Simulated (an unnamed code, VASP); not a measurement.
MoS2: VASP beside the unnamed code

The input POSCAR:

```
MoS2
1.0
    3.1600000000      0.0000000000      0.0000000000
   -1.5800000000      2.7366402800      0.0000000000
    0.0000000000      0.0000000000     12.2940000000
Mo S
2 4
Direct
    0.3333333300      0.6666666700      0.2500000000
    0.6666666700      0.3333333300      0.7500000000
    0.3333333300      0.6666666700      0.6210000000
    0.6666666700      0.3333333300      0.3790000000
    0.6666666700      0.3333333300      0.1210000000
    0.3333333300      0.6666666700      0.8790000000
```

File INCAR.step1:

```
PREC     = Accurate       # precision mode
ENCUT    = 520            # plane-wave cutoff, eV
EDIFF    = 1E-5           # SCF threshold, eV
ISMEAR   = 0              # smearing method
SIGMA    = 0.03           # smearing width, eV
LREAL    = F              # projectors in reciprocal space
LASPH    = T              # aspherical terms in the spheres
NELM     = 80             # most SCF steps
ALGO     = Normal         # electronic algorithm
ISIF     = 2              # what is computed and relaxed
LWAVE    = T              # write WAVECAR
GGA      = PE             # functional
NBANDS   = 35             # bands
KPAR     = 4
```

File INCAR.step2:

```
PREC     = Accurate       # precision mode
ENCUT    = 520            # plane-wave cutoff, eV
EDIFF    = 1E-6           # SCF threshold, eV
ISMEAR   = 0              # smearing method
SIGMA    = 0.03           # smearing width, eV
LREAL    = F              # projectors in reciprocal space
LASPH    = T              # aspherical terms in the spheres
NELM     = 80             # most SCF steps
ALGO     = Normal         # electronic algorithm
ISIF     = 2              # what is computed and relaxed
LWAVE    = F              # write WAVECAR
LCHARG   = T              # write CHGCAR
GGA      = PE             # functional
LHFCALC  = T              # exact exchange
HFSCREEN = 0.2079         # screening, 1/A
PRECFOCK = Fast         
LVHAR    = T            
ISTART   = 1            
NBANDS   = 35             # bands
KPAR     = 4
```

Contents of KPOINTS:

```
regular mesh
0
Gamma
  6 6 2
```

Input for the unnamed code:

```yaml
crystal:
  lattice:
    - [3.16, 0.0, 0.0]
    - [-1.58, 2.73664028, 0.0]
    - [0.0, 0.0, 12.294]
  atoms:
    - { symbol: Mo, position: [0.33333333, 0.66666667, 0.25] }
    - { symbol: Mo, position: [0.66666667, 0.33333333, 0.75] }
    - { symbol: S, position: [0.33333333, 0.66666667, 0.621] }
    - { symbol: S, position: [0.66666667, 0.33333333, 0.379] }
    - { symbol: S, position: [0.66666667, 0.33333333, 0.121] }
    - { symbol: S, position: [0.33333333, 0.66666667, 0.879] }
scf:
  occupations: { method: gaussian, width: 0.03 }
output:
  eigenstates:
    kpoints:
      - [0.08333, -0.41667, -0.25]
      - [0.08333, -0.41667, 0.25]
      - [0.08333, -0.25, -0.25]
      - [0.08333, -0.25, 0.25]
      - [0.08333, -0.08333, -0.25]
      - [0.08333, -0.08333, 0.25]
      - [0.08333, 0.08333, -0.25]
      - [0.08333, 0.08333, 0.25]
      - [0.08333, 0.25, -0.25]
      - [0.08333, 0.25, 0.25]
      - [0.08333, 0.41667, -0.25]
      - [0.08333, 0.41667, 0.25]
      - [0.25, -0.41667, -0.25]
      - [0.25, -0.41667, 0.25]
      - [0.25, -0.25, -0.25]
      - [0.25, -0.25, 0.25]
      - [0.25, -0.08333, -0.25]
      - [0.25, -0.08333, 0.25]
      - [0.25, 0.08333, -0.25]
      - [0.25, 0.08333, 0.25]
      - [0.25, 0.25, -0.25]
      - [0.25, 0.25, 0.25]
      - [0.25, 0.41667, -0.25]
      - [0.25, 0.41667, 0.25]
      - [0.41667, -0.41667, -0.25]
      - [0.41667, -0.41667, 0.25]
      - [0.41667, -0.25, -0.25]
      - [0.41667, -0.25, 0.25]
      - [0.41667, -0.08333, -0.25]
      - [0.41667, -0.08333, 0.25]
      - [0.41667, 0.08333, -0.25]
      - [0.41667, 0.08333, 0.25]
      - [0.41667, 0.25, -0.25]
      - [0.41667, 0.25, 0.25]
      - [0.41667, 0.41667, -0.25]
      - [0.41667, 0.41667, 0.25]
hamiltonian:
  xc: hse06
kpoints:
  mp_grid: { grid: [6, 6, 2] }
```

Alike in both runs: task single point; functional HSE06; k mesh 6 × 6 × 2; occupations gaussian, width 0.03 eV; no spin polarisation.

```csv
,VASP,unnamed code
version,VASP 6.6.1,unnamed code
potentials or method,"VASP PAW PBE potentials, release 64 (Mo_sv, S)","scalar-relativistic, plane waves, PAW"
plane-wave cutoff (eV),520,420
valence electrons in the cell,52,52
```

```tsv
	VASP	unnamed code	unnamed code less VASP
gap on the k mesh at the Fermi level (eV)	1.42	1.41	-0.012
least direct gap on the mesh (eV)	2.18	2.18	-0.002
```

With one functional, cell and mesh, what is left measures potentials, basis and numerics.

Cost of the runs:

|  | VASP | unnamed code |
| --- | --- | --- |
| wall time | not given | 218 s |
| run on | 4 cores (one MPI rank each) | 8 threads |
| processor | AMD EPYC 7R13 (Zen 3) | Arm Neoverse N1 |
| launch command | `mpirun -np 4 vasp_std > vasp.out` | `dft run input.yaml --threads 8 --pin off --max-ram 20480MiB --backend cpu --events-out ev --progress --plain --runs-dir out` |

Each run was timed once on a host shared with other jobs, which can slow it. A time includes anything else that the run computed. The unnamed code was a development build. These times show the scale of the cost.
